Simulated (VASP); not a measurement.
Set up this calculation in VASP 6.6.1, as the native input.

```
Task                   : single point
Functional             : PBE
Potentials or basis    : VASP PAW PBE potentials, release 64 (Te, Mo_sv, Pt)
Cutoff                 : 500 eV
k mesh                 : 6 × 6 × 2
Occupations            : gaussian, width 0.1 eV
Spin                   : no spin polarisation
Dipole correction      : no
Further INCAR settings : ALGO = Normal; EDIFF = 1e-06; NBANDS = 33
```

The structure of Te2Mo2Pt lies in POSCAR:

```
Te2Mo2Pt
1.0
    4.4624597753      0.0000000000      0.0000000000
   -2.2312298876      3.8646035287      0.0000000000
    0.0000000000      0.0000000000      7.7255591303
Te Mo Pt
2 2 1
Direct
    0.3333333333      0.6666666667      0.7352191864
    0.6666666667      0.3333333333      0.2647808136
    0.3333333333      0.6666666667      0.0851055543
    0.6666666667      0.3333333333      0.9148944457
    0.0000000000      0.0000000000      0.0000000000
```

The cell was generated, and may not be a known phase.

One way to write it, as run:

INCAR

```
  PREC = Accurate
  ENCUT = 500
  EDIFF = 1E-6
  ISMEAR = 0
  SIGMA = 0.1
  LREAL = F
  LASPH = T
  NELM = 120
  ALGO = Normal
  ISIF = 2
  LWAVE = F
  LCHARG = F
  GGA = PE
  NBANDS = 33
  GGA_COMPAT = F
```

KPOINTS

```
Automatic mesh
0
Gamma
  6 6 2
```

Potentials or basis: VASP PAW PBE potentials, release 64 (Te, Mo_sv, Pt).

Command:

```console
$ cat potpaw_PBE.64/Te/POTCAR potpaw_PBE.64/Mo_sv/POTCAR potpaw_PBE.64/Pt/POTCAR > POTCAR
$ mpirun -np 1 vasp_std > vasp.out
```

Results of the run:

* Pressure: 0.2 GPa
* Largest force: 0.067 eV/Å
* Band gap on the k mesh: zero (bands 25 and 26 overlap by 0.48 eV)

Caveat: the k points lie up to 0.41 Å⁻¹ apart; spin-orbit coupling is left out, which moves the levels of the heavy elements; this functional lacks dispersion, which binds layers or chains, so the pressure and a relaxed spacing across them are unreliable.

It took 61 s on 1 thread of Intel Xeon 8481C, with other jobs on the host, peak memory 0.28 GiB.
